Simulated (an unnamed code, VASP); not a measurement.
**Na in VASP and in the unnamed code**

File INCAR:

```
PREC     = Accurate       # precision mode
ENCUT    = 520            # plane-wave cutoff, eV
EDIFF    = 1E-6           # SCF threshold, eV
ISMEAR   = 0              # smearing method
SIGMA    = 0.15           # smearing width, eV
LREAL    = False          # projectors in reciprocal space
LASPH    = True           # aspherical terms in the spheres
NELM     = 60             # most SCF steps
ALGO     = Normal         # electronic algorithm
ISIF     = 2              # what is computed and relaxed
LWAVE    = False          # write WAVECAR
LCHARG   = False          # write CHGCAR
GGA      = CA             # functional
NBANDS   = 10             # bands
```

Contents of KPOINTS:

```
Automatic mesh
0
Gamma
  18 18 18
```

POSCAR

```
Na
1.0
   -1.7649978912      1.7649978912      2.4785298014
    1.7649978912     -1.7649978912      2.4785298014
    1.7649978912      1.7649978912     -2.4785298014
Na
1
Direct
    0.0000000000      0.0000000000      0.0000000000
```

Input for the unnamed code:

```yaml
crystal:
  lattice:
    - [-1.7649978912, 1.7649978912, 2.4785298014]
    - [1.7649978912, -1.7649978912, 2.4785298014]
    - [1.7649978912, 1.7649978912, -2.4785298014]
  atoms:
    - { symbol: Na, position: [0.0, 0.0, 0.0] }
basis:
  ecutwfc: 520.0
kpoints:
  mp_grid: { grid: [18, 18, 18] }
hamiltonian:
  xc: lda
  pseudopotentials: { kind: paw }
scf:
  occupations: { method: gaussian, width: 0.15 }
output:
  forces: true
  stress: true
  eigenvalues: true
```

Change from the starting cell: equal engineering shear yz, xz and xy +0.0000, equal normal strain along x, y and z -0.0250.

Alike in both runs: task single point; functional LDA; k mesh 18 × 18 × 18; occupations gaussian, width 0.15 eV; no spin polarisation.

```csv
,VASP,unnamed code
version,VASP 6.6.1,unnamed code
potentials or method,"VASP PAW LDA potentials, release 64 (Na_pv)","scalar-relativistic, plane waves, PAW"
plane-wave cutoff (eV),520,520
valence electrons in the cell,7,9
```

```csv
,VASP,unnamed code,unnamed code less VASP
gap on the k mesh at the Fermi level (eV),none,none,-
pressure (GPa),0.8,0.8,+0.04
```

LDA's correlation is that of Perdew and Zunger in VASP and of Perdew and Wang (1992) in the unnamed code. A gap of «none» marks a metal or a gap that the smearing closes. VASP's potentials hold 7 valence electrons a cell and the unnamed code's 9, so a difference there can come from the potentials and not from the codes.

Run times:

|  | VASP | unnamed code |
| --- | --- | --- |
| wall time | not given | 13 s |
| run on | 1 core | 1 thread |
| processor | Intel Xeon 6975P-C (Granite Rapids) | Arm Neoverse N1 |
| launch command | `mpirun -np 1 vasp_std > vasp.out` | `dft run input.yaml --threads 1 --pin off --max-ram 2048MiB --backend cpu --events-out ev --progress --plain --runs-dir out` |

Each run was timed once on a shared host, so it is rough. A time includes anything else that the run computed. The unnamed code was a development build. These times show the scale of the cost.
